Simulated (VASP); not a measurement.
## HgTe: single point with PBE

Crystal: HgTe.

```
CELL_PARAMETERS angstrom
2.96643 -3.47839 0.00000
2.96643 3.47839 0.00000
0.00000 0.00000 5.87818
ATOMIC_POSITIONS crystal
Hg 0.35891 0.69502 0.75000
Hg 0.66806 0.33194 0.25000
Te 0.77075 0.22925 0.75000
Te 0.22925 0.77075 0.25000
```

This cell differs from its parent crystal: atom 1 (Hg) moved +0.160 Å along Cartesian [1 0 0].

```json
{
  "Program": "VASP 6.6.1",
  "Task": "single point",
  "Functional": "PBE",
  "Potentials or basis": "VASP PAW PBE potentials, release 64 (Hg, Te)",
  "Cutoff": "520 eV",
  "k mesh": "10 × 10 × 8",
  "Occupations": "gaussian, width 0.15 eV",
  "Spin": "no spin polarisation"
}
```

The pressure is 0.3 GPa, the largest force is 0.490 eV/Å and the band gap on the k mesh is zero (band 18 reaches 4.24 eV, above the bottom of band 19 at 2.13 eV).

Forces on the atoms (eV/Å):
```
Hg  -0.455 -0.046  0.000
Hg   0.000  0.006  0.000
Te   0.489  0.036  0.000
Te  -0.034  0.003  0.000
```

Stress tensor (GPa, compression positive):
```
0.87 0.27 0.00
0.27 0.00 0.00
0.00 0.00 0.12
```

Levels at points of the mesh, in eV from the Fermi level:
| k point | band 16 | band 17 | band 18 | band 19 | band 20 | band 21 |
| --- | --- | --- | --- | --- | --- | --- |
| (0.00, 0.00, 0.00) | -2.21 | -0.87 | -0.47 | -0.38 | -0.08 | 4.17 |
| (0.50, 0.00, 0.00) | -1.80 | -0.68 | -0.61 | 1.55 | 2.64 | 3.23 |
| (0.00, 0.50, 0.00) | -1.94 | -0.69 | -0.60 | 1.55 | 2.59 | 3.41 |
| (0.50, 0.50, 0.00) | -2.14 | -1.85 | -1.64 | -1.59 | -1.13 | 3.71 |
| (0.00, 0.00, 0.50) | -1.73 | -0.96 | -0.95 | 1.46 | 1.48 | 4.80 |
| (0.50, 0.00, 0.50) | -0.72 | 0.44 | 0.45 | 1.98 | 2.13 | 3.80 |
| (0.00, 0.50, 0.50) | -0.79 | 0.37 | 0.44 | 2.10 | 2.28 | 3.85 |
| (0.50, 0.50, 0.50) | -2.82 | -2.77 | -2.76 | 2.15 | 2.17 | 5.39 |

Run time: 7.1 min on 1 thread of Intel(R) Xeon(R) Platinum 8488C (Sapphire Rapids) (shared host), peak memory 0.77 GiB.

Caveat: the cell differs from its parent crystal (atom 1 (Hg) moved +0.160 Å along Cartesian [1 0 0]); spin-orbit coupling is left out, which moves the levels of the heavy elements.
